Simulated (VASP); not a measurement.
A run of VASP 6.6.1:

The input INCAR:

```
SYSTEM = TiO2
PREC     = Accurate       ! precision mode
ENCUT    = 520            ! plane-wave cutoff, eV
EDIFF    = 1E-6           ! SCF threshold, eV
ISMEAR   = 0              ! smearing method
SIGMA    = 0.02           ! smearing width, eV
LREAL    = .False.        ! projectors in reciprocal space
LASPH    = .True.         ! aspherical terms in the spheres
NELM     = 120            ! most SCF steps
ALGO     = Normal         ! electronic algorithm
ISIF     = 2              ! what is computed and relaxed
LWAVE    = .False.        ! write WAVECAR
LCHARG   = .False.        ! write CHGCAR
LDIPOL   = .True.       
IDIPOL   = 3            
DIPOL    = 0.5 0.5 0.500
GGA      = PE             ! functional
IVDW     = 12             ! dispersion correction
NBANDS   = 19             ! bands
GGA_COMPAT= .False.      
NELMDL   = -8
```

KPOINTS

```
Automatic mesh
0
Gamma
  9 9 1
  0 0 0
```

Contents of POSCAR:

```
TiO2
1.0
    2.9270000000      0.0000000000      0.0000000000
   -1.4635000000      2.5348563569      0.0000000000
    0.0000000000      0.0000000000     32.0000000000
Ti O
1 2
Direct
    0.0000000000      0.0000000000      0.5000000000
    0.3333333333      0.6666666667      0.5296250000
    0.6666666667      0.3333333333      0.4703750000
```

Potentials or basis: VASP PAW PBE potentials, release 64 (Ti_sv, O).

Command:

```console
$ cat potpaw_PBE.64/Ti_sv/POTCAR potpaw_PBE.64/O/POTCAR > POTCAR
$ mpirun -np 1 vasp_std > vasp.out
```

Hardware: 1 thread of Intel(R) Xeon(R) 6975P-C (Granite Rapids) (shared host).

Q: How long does it take, and how much memory?

A: It took 94 s on 1 thread of Intel(R) Xeon(R) 6975P-C (Granite Rapids), with other jobs on the host, peak memory 0.38 GiB. Counts: scf iterations 37, k points 12.
